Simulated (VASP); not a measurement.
# H3W8C3S16 in VASP: a series of runs

The runs below take H3W8C3S16 through single point, with PBE+D3(BJ), RPBE, PBEsol.

All numbers are computed with VASP 6.6.1; they aren't measurements. Logs are shortened: lines on timing, memory, paths and dates and some standing lists are left out, and cuts for length are marked.

**1. The cell of the first run**

The cell holds a slab with vacuum, 60 atoms: a = 12.612 Å, b = 12.612 Å, c = 18.640 Å, α = 90.00°, β = 90.00°, γ = 120.00°.

**2. Single point, PBE+D3(BJ)**

The input, INCAR:

```
SYSTEM = H3W8C3S16
ALGO = Normal ; DIPOL = 0.5 0.5 0.268
EDIFF = 1E-6 ; ENCUT = 520
GGA = PE ; GGA_COMPAT = .False.
IDIPOL = 3 ; ISIF = 2
ISMEAR = 0 ; IVDW = 12
LASPH = .True. ; LCHARG = .False.
LDIPOL = .True. ; LREAL = Auto
LWAVE = .False. ; NBANDS = 259
NELM = 120 ; NELMDL = -8
PREC = Accurate ; SIGMA = 0.03
```

The input, KPOINTS:

```
k-points
0
Gamma
  1 1 1
  0 0 0
```

The input, POSCAR:

```
H3W8C3S16
1.0
   12.6120000000      0.0000000000      0.0000000000
   -6.3060000000     10.9223123925      0.0000000000
    0.0000000000      0.0000000000     18.6400000000
W S C H
16 32 6 6
Direct
    0.0009040900      0.0005052900      0.2181800500
    0.0008470800      0.2505195500      0.2182708400
    0.0008846600      0.5005123800      0.2181813400
    0.0008024200      0.7504497200      0.2182379000
    0.2508793500      0.0005376300      0.2183879900
    0.2509117700      0.2504978600      0.2181767500
    0.2508668100      0.5005243800      0.2181737100
    0.2508679400      0.7504687700      0.2183861200
    0.5009017800      0.0005376500      0.2183831400
    0.5009018100      0.2505556100      0.2182348200
    0.5008640900      0.5004552200      0.2178821500
    0.5008728300      0.7504728800      0.2182310900
    0.7508853500      0.0005505600      0.2181767100
    0.7508906300      0.2505118600      0.2181813700
    0.7509138000      0.5005097200      0.2178867100
    0.7509252800      0.7504802500      0.2178829800
    0.1674912000      0.0839144600      0.3027816900
    0.1676170500      0.0837809400      0.1337730700
    0.1676379600      0.3338785500      0.3026972600
    0.1674761500      0.3337936000      0.1337587100
    0.1674715500      0.5837044700      0.3027804900
    0.1675874000      0.5839611500      0.1337704900
    0.1673584000      0.8337443600      0.3028381200
    0.1676312600      0.8338829200      0.1339076400
    0.4176420000      0.0840342400      0.3028558900
    0.4174982300      0.0837594800      0.1338844300
    0.4176583400      0.3341280700      0.3026055700
    0.4174469600      0.3335705900      0.1335824100
    0.4176540900      0.5836223200      0.3025755000
    0.4174408700      0.5839563200      0.1336052400
    0.4176369400      0.8337682200      0.3028465400
    0.4174930300      0.8339046200      0.1338869900
    0.6676692200      0.0839236700      0.3027769300
    0.6674223300      0.0838062300      0.1337736500
    0.6677386300      0.3341479400      0.3025886000
    0.6674120400      0.3335975800      0.1336093800
    0.6675402900      0.5838067800      0.3018075100
    0.6675455000      0.5838039900      0.1332703800
    0.6677630500      0.8337273100      0.3025548900
    0.6674252500      0.8339431600      0.1336300600
    0.9175156100      0.0837552100      0.3027131500
    0.9175952200      0.0839106900      0.1337482000
    0.9174978500      0.3339061200      0.3027311400
    0.9175710000      0.3338318200      0.1337335500
    0.9172452200      0.5836291800      0.3026069900
    0.9178009100      0.5839678400      0.1335944500
    0.9172651400      0.8337316000      0.3026017900
    0.9178234500      0.8339510800      0.1335965300
    0.7326121800      0.7117898000      0.4687211500
    0.7953646900      0.6466199200      0.4686933800
    0.7302182800      0.5187083900      0.4687261700
    0.6022923800      0.4559467900      0.4686865100
    0.5395158700      0.5210776900      0.4687047500
    0.6047058500      0.6490044900      0.4686842100
    0.7834268300      0.8116303100      0.4679307200
    0.8952136600      0.6956433600      0.4679309800
    0.7791914400      0.4678437200      0.4679465300
    0.5515321000      0.3560966800      0.4679178400
    0.4396787700      0.4721318400      0.4679131800
    0.5556577800      0.6998048900      0.4679002200
```

Potentials or basis: VASP PAW PBE potentials, release 64 (W_sv, S, C, H).

Launch:

```sh
> cat potpaw_PBE.64/W_sv/POTCAR potpaw_PBE.64/S/POTCAR potpaw_PBE.64/C/POTCAR potpaw_PBE.64/H/POTCAR > POTCAR
> mpirun -np 1 vasp_gam > vasp.out
```

OUTCAR:

```text
SYSTEM = H3W8C3S16
   EDIFF = 1E-6
   ENCUT = 520
   GGA = PE
   ISIF = 2
   ISMEAR = 0
   IVDW = 12
   LASPH = .True.
   LREAL = Auto
   NELM = 120
   NELMDL = -8
   PREC = Accurate
 IVDW          = 12

 ion  position               nearest neighbor table
   1  0.001  0.001  0.218-  18 2.41  42 2.41  47 2.41  48 2.41  41 2.41  17 2.41   5 3.15   6 3.15
                            16 3.15   4 3.15  13 3.15   2 3.15
   2  0.001  0.251  0.218-  42 2.41  44 2.41  20 2.41  43 2.41  41 2.41  19 2.41  14 3.15  13 3.15
                             3 3.15   7 3.15   1 3.15   6 3.15
   3  0.001  0.501  0.218-  22 2.41  44 2.41  45 2.41  46 2.41  43 2.41  21 2.41  15 3.15   8 3.15
                             2 3.15   7 3.15   4 3.15  14 3.15
   4  0.001  0.750  0.218-  24 2.41  47 2.41  45 2.41  48 2.41  46 2.41  23 2.41  16 3.15  15 3.15
                             3 3.15   1 3.15   8 3.15   5 3.15
   5  0.251  0.001  0.218-  17 2.41  26 2.41  24 2.41  18 2.41  25 2.41  23 2.41   6 3.15   1 3.15
                            10 3.15   9 3.15   8 3.15   4 3.15
   6  0.251  0.250  0.218-  18 2.41  20 2.41  27 2.41  28 2.41  19 2.41  17 2.41   5 3.15  11 3.15
                            10 3.15   1 3.15   7 3.15   2 3.15
   7  0.251  0.501  0.218-  22 2.41  20 2.41  29 2.41  30 2.41  19 2.41  21 2.41   8 3.15   3 3.15
                            12 3.15   2 3.15  11 3.15   6 3.15
   8  0.251  0.750  0.218-  21 2.41  24 2.41  32 2.41  22 2.41  31 2.41  23 2.41   7 3.15   3 3.15
                            12 3.15   9 3.15   4 3.15   5 3.15
   9  0.501  0.001  0.218-  33 2.41  26 2.41  32 2.41  34 2.41  31 2.41  25 2.41  13 3.15  14 3.15
[... 51 lines left out ...]
  53  0.540  0.521  0.469-  59 1.09  52 1.40  54 1.40
  54  0.605  0.649  0.469-  60 1.09  49 1.40  53 1.40
  55  0.783  0.812  0.468-  49 1.09
  56  0.895  0.696  0.468-  50 1.09
  57  0.779  0.468  0.468-  51 1.09
  58  0.552  0.356  0.468-  52 1.09
  59  0.440  0.472  0.468-  53 1.09
  60  0.556  0.700  0.468-  54 1.09

  LATTYP: Found a hexagonal cell.
 ALAT       =    12.6120000000
 C/A-ratio  =     1.4779575008

  Lattice vectors:

 A1 = (  12.6120000000,   0.0000000000,   0.0000000000)
 A2 = (  -6.3060000000,  10.9223123925,   0.0000000000)
 A3 = (   0.0000000000,   0.0000000000,  18.6400000000)

Analysis of symmetry for initial positions (statically):
=====================================================================
 Subroutine PRICEL returns:
 Original cell was already a primitive cell.

 Routine SETGRP: Setting up the symmetry group for a
 hexagonal supercell.

 Subroutine GETGRP returns: Found  1 space group operations
 (whereof  1 operations were pure point group operations)
 out of a pool of 24 trial point group operations.

The static configuration has the point symmetry C_1 .

Analysis of symmetry for dynamics (positions and initial velocities):
=====================================================================
 Subroutine PRICEL returns:
 Original cell was already a primitive cell.

 Routine SETGRP: Setting up the symmetry group for a
 hexagonal supercell.

 Subroutine GETGRP returns: Found  1 space group operations
 (whereof  1 operations were pure point group operations)
 out of a pool of 24 trial point group operations.

The dynamic configuration has the point symmetry C_1 .

 Subroutine INISYM returns: Found  1 space group operations
 (whereof  1 operations are pure point group operations),
 and found     1 'primitive' translations

----------------------------------------------------------------------------------------

                                     Primitive cell

  volume of cell :    2567.7011

  direct lattice vectors                    reciprocal lattice vectors
    12.612000000  0.000000000  0.000000000     0.079289565  0.045777852  0.000000000
    -6.306000000 10.922312393  0.000000000     0.000000000  0.091555704  0.000000000
     0.000000000  0.000000000 18.640000000     0.000000000  0.000000000  0.053648069

  length of vectors
[... 45 lines left out ...]
   IALGO  =     38    algorithm
   IMIX   =      4    mixing-type and parameters
     AMIX     =   0.40;   BMIX     =  1.00
     AMIX_MAG =   1.60;   BMIX_MAG =  1.00
  volume/ion in A,a.u.               =      42.80       288.80
  Fermi-wavevector in a.u.,A,eV,Ry     =   0.913422  1.726118 11.351890  0.834340
  Thomas-Fermi vector in A             =   2.037932
   LORBIT       =      0    0 simple, 1 ext, 2 COOP (PROOUT), +10 PAW based schemes
   GGA     = PE    functional components
   LHFCALC =     F    Hartree Fock is set to
   AEXX    =    0.0000 exact exchange contribution
   IVDW    =    12    specifies the selected vdW correction
   LEPSILON=     F    determine dielectric tensor
   LRPA    =     F    only Hartree local field effects (RPA)
 non-spin polarized calculation
 Gauss-broadening in eV      SIGMA  =   0.03
  energy-cutoff  :      520.00
  volume of cell :     2567.70
 maximum number of plane-waves:     34580
 NGX is ok and might be reduce to    96
   NGX = 47   NGY = 47   NGZ = 69

 dipolmoment           0.000000      0.000000      0.115196 electrons x Angstroem

 number of electron     445.9999933 magnetization

 dipolmoment           0.000000      0.000000     -0.086515 electrons x Angstroem

 Free energy of the ion-electron system (eV)
  ---------------------------------------------------
  ext. energy  EPLUGINS =         0.00000000
  ---------------------------------------------------
  free energy    TOTEN  =      -455.40438800 eV

  energy without entropy =     -455.40438800  energy(sigma->0) =     -455.40438800

 E-fermi :  -1.1579     XC(G=0):  -4.5648

 val. band max:       -1.3507090935   @ k =   0.0000   0.0000   0.0000
 cond. band min:       1.0582045397   @ k =   0.0000   0.0000   0.0000
 fundamental gap:      2.4089136332
 Fermi energy:        -1.1578541252

 k-point     1 :       0.0000    0.0000    0.0000
  band No.  band energies     occupation
      1     -75.1911      2.00000
      2     -75.1844      2.00000
      3     -75.1827      2.00000
      4     -75.1826      2.00000
      5     -75.1788      2.00000
      6     -75.1788      2.00000
[... 227 lines left out ...]
    234       1.2644      0.00000
    235       1.2650      0.00000
 [bands above 235 left out]

------------------------ aborting loop because EDIFF is reached ----------------------------------------

 vacuum level on the upper side and lower side of the slab       (xc-potential included)        -0.105         0.015

 Edisp (eV)  -15.97241

 E8    (eV) :    -7.0196

  FORCE on cell =-STRESS in cart. coord.  units (eV):
  Direction    XX          YY          ZZ          XY          YZ          ZX
  --------------------------------------------------------------------------------------
  -------------------------------------------------------------------------------------
  Total       2.73630     2.74240    -0.64320    -0.01589    -0.00148    -0.00098
  in kB       1.70738     1.71118    -0.40134    -0.00992    -0.00092    -0.00061
  external pressure =        1.01 kB  Pullay stress =        0.00 kB

 VOLUME and BASIS-vectors are now :
 -----------------------------------------------------------------------------
  energy-cutoff  :      520.00
  volume of cell :     2567.70
      direct lattice vectors                 reciprocal lattice vectors
    12.612000000  0.000000000  0.000000000     0.079289565  0.045777852  0.000000000
    -6.306000000 10.922312393  0.000000000     0.000000000  0.091555704  0.000000000
     0.000000000  0.000000000 18.640000000     0.000000000  0.000000000  0.053648069

 POSITION                                       TOTAL-FORCE (eV/Angst)
 -----------------------------------------------------------------------------------
      0.00822      0.00552      4.06688         0.001810     -0.000441      0.001286
     -1.56909      2.73625      4.06857         0.008271     -0.002098     -0.000421
     -3.14507      5.46675      4.06690         0.000491      0.004883      0.000981
     -4.72222      8.19665      4.06795         0.002029      0.002853      0.001113
      3.16070      0.00587      4.07075        -0.002360     -0.003319     -0.000378
      1.58486      2.73602      4.06681        -0.004653     -0.005181      0.000900
[... 52 lines left out ...]
      2.56797      5.15677      8.72190         0.001967     -0.000916     -0.000166
      2.59499      7.64349      8.72166         0.003434      0.002679      0.000462
 -----------------------------------------------------------------------------------
    total drift:                               -0.034563     -0.023657      0.003119

  FREE ENERGIE OF THE ION-ELECTRON SYSTEM (eV)
  ---------------------------------------------------
  free  energy   TOTEN  =      -471.3767936767 eV

  energy  without entropy=     -471.3767936767  energy(sigma->0) =     -471.37679368

 vacuum level on the upper side and lower side of the slab         4.248         4.345
```

Run time: 57 min. Hardware: 1 thread of Intel Xeon 8259CL, shared host; peak memory 2.1 GiB.

Results:

```yaml
Free_energy: -471.3768 eV
Largest_force: 0.033 eV/Å
Band_gap_on_the_k_mesh: 2.41 eV
Dispersion_energy_per_atom: -0.266 eV
```

Forces on the atoms (eV/Å):
```
W    0.002  0.000  0.001
W    0.008 -0.002  0.000
W    0.000  0.005  0.001
W    0.002  0.003  0.001
W   -0.002 -0.003  0.000
W   -0.005 -0.005  0.001
W    0.001  0.000  0.001
W   -0.004  0.001 -0.001
W    0.001 -0.001  0.000
W    0.000  0.003  0.001
W    0.005  0.009  0.001
W    0.010 -0.001  0.000
W   -0.003 -0.008  0.001
W   -0.009 -0.004  0.001
W   -0.011 -0.001  0.002
W   -0.011 -0.004  0.001
S   -0.001  0.000  0.004
S    0.001  0.001 -0.002
S    0.000  0.001  0.005
S    0.002  0.003 -0.004
S    0.001  0.000  0.004
S    0.003  0.001 -0.003
S    0.000 -0.001  0.004
S    0.002  0.001 -0.002
S    0.000  0.000  0.002
S    0.002  0.001  0.000
S    0.000  0.002  0.001
S   -0.001  0.003 -0.001
S    0.000  0.001  0.004
S    0.001  0.000 -0.004
S    0.002 -0.002  0.003
S    0.003 -0.001 -0.001
S    0.003 -0.001  0.004
S    0.003  0.000 -0.004
S    0.001  0.002  0.004
S    0.002  0.002 -0.005
S    0.002  0.003  0.006
S    0.000  0.001 -0.007
S    0.000  0.000  0.007
S    0.002  0.000 -0.007
S   -0.002 -0.001  0.003
S   -0.001  0.000 -0.002
S    0.000 -0.002  0.002
S    0.001  0.000 -0.001
S   -0.002  0.000  0.001
S   -0.001  0.000 -0.003
S   -0.003 -0.003  0.001
S   -0.002 -0.001 -0.002
C   -0.002  0.019 -0.006
C    0.020  0.011  0.004
C    0.010 -0.008 -0.006
C    0.011 -0.022  0.000
C   -0.012 -0.005 -0.005
C   -0.033  0.000  0.001
H    0.003 -0.001  0.000
H    0.000 -0.002  0.000
H    0.001  0.001  0.000
H   -0.005  0.002  0.000
H    0.002 -0.001  0.000
H    0.003  0.003  0.000
```

Caveat: the k points lie up to 0.58 Å⁻¹ apart; spin-orbit coupling is left out, which moves the levels of the heavy elements.

(Part 1 of 2 ends here.)
